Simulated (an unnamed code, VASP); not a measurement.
**BeB2N: VASP beside the unnamed code**

The input INCAR:

```
  PREC = Accurate
  ENCUT = 600
  EDIFF = 1E-7
  ISMEAR = 0
  SIGMA = 0.1
  LREAL = False
  LASPH = True
  NELM = 60
  ALGO = Normal
  ISIF = 3
  LWAVE = False
  LCHARG = False
  GGA = PE
  IBRION = 2
  NSW = 90
  EDIFFG = -0.04
```

The input KPOINTS:

```
Automatic mesh
0
Gamma
  6 6 6
```

POSCAR

```
BeB2N
1.0
    3.5758383309     -1.5512126663      0.0000000000
    3.5758383309      1.5512126663      0.0000000000
   -0.1528594458      0.0000000000      2.6947758980
Be B N
1 2 1
Direct
    0.0000000000      0.0000000000      0.0000000000
    0.0000000000      0.5000000000      0.5000000000
    0.5000000000      0.0000000000      0.5000000000
    0.5000000000      0.5000000000      0.5000000000
```

Input for the unnamed code:

```yaml
crystal:
  lattice:
    - [3.5758383309, -1.5512126663, 0.0]
    - [3.5758383309, 1.5512126663, 0.0]
    - [-0.1528594458, 0.0, 2.694775898]
  atoms:
    - { symbol: Be, position: [0.0, 0.0, 0.0] }
    - { symbol: B, position: [0.0, 0.5, 0.5] }
    - { symbol: B, position: [0.5, 0.0, 0.5] }
    - { symbol: "N", position: [0.5, 0.5, 0.5] }
basis:
  ecutwfc: 420
kpoints:
  mp_grid: { grid: [6, 6, 6] }
hamiltonian:
  xc: pbe
scf:
  occupations: { method: gaussian, width: 0.1 }
  lower_state_search: "off"
output:
  forces: true
  stress: true
  eigenvalues: true
relax:
  adjacent_minimum: "off"
  f_tol: 0.04
  max_steps: 70
  cell: { stress_tol: 0.4 }
```

Alike in both runs: task relaxation of cell and atoms; functional PBE; k mesh 6 × 6 × 6; occupations gaussian, width 0.1 eV; no spin polarisation.

|  | VASP | unnamed code |
| --- | --- | --- |
| version | VASP 6.6.1 | unnamed code |
| potentials or method | VASP PAW PBE potentials, release 64 (Be, B, N), cutoff 600 eV | scalar-relativistic, plane waves, PAW |
| valence electrons in the cell | 13 | 13 |

The unnamed code gave:

| Item | Value |
| --- | --- |
| gap on the k mesh at the Fermi level, each at its own relaxed structure (eV) | none |
| relaxed volume (Å³/atom) | 7.36 |
| relaxed cell length with the largest relative difference (Å) | 2.668 |

Estimate VASP's values.

gap on the k mesh at the Fermi level, each at its own relaxed structure (eV): none; relaxed volume (Å³/atom): 7.32; relaxed cell length with the largest relative difference (Å): 2.657.

A gap of «none» marks a metal or a gap that the smearing closes.

The k mesh is coarse, so the values compare programs but aren't converged.

How long it took:

- unnamed code: 26 s of wall time on 1 thread of an Intel Xeon at 2.5 GHz (Skylake/Cascade Lake), started by `dft run input.yaml --threads 1 --pin off --max-ram 2560MiB --backend cpu --events-out ev --progress --plain --runs-dir out`.

Each run was timed once on a host shared with other jobs, which can slow it. The unnamed code's time covers its whole relaxation, of 7 steps. The unnamed code was a development build.
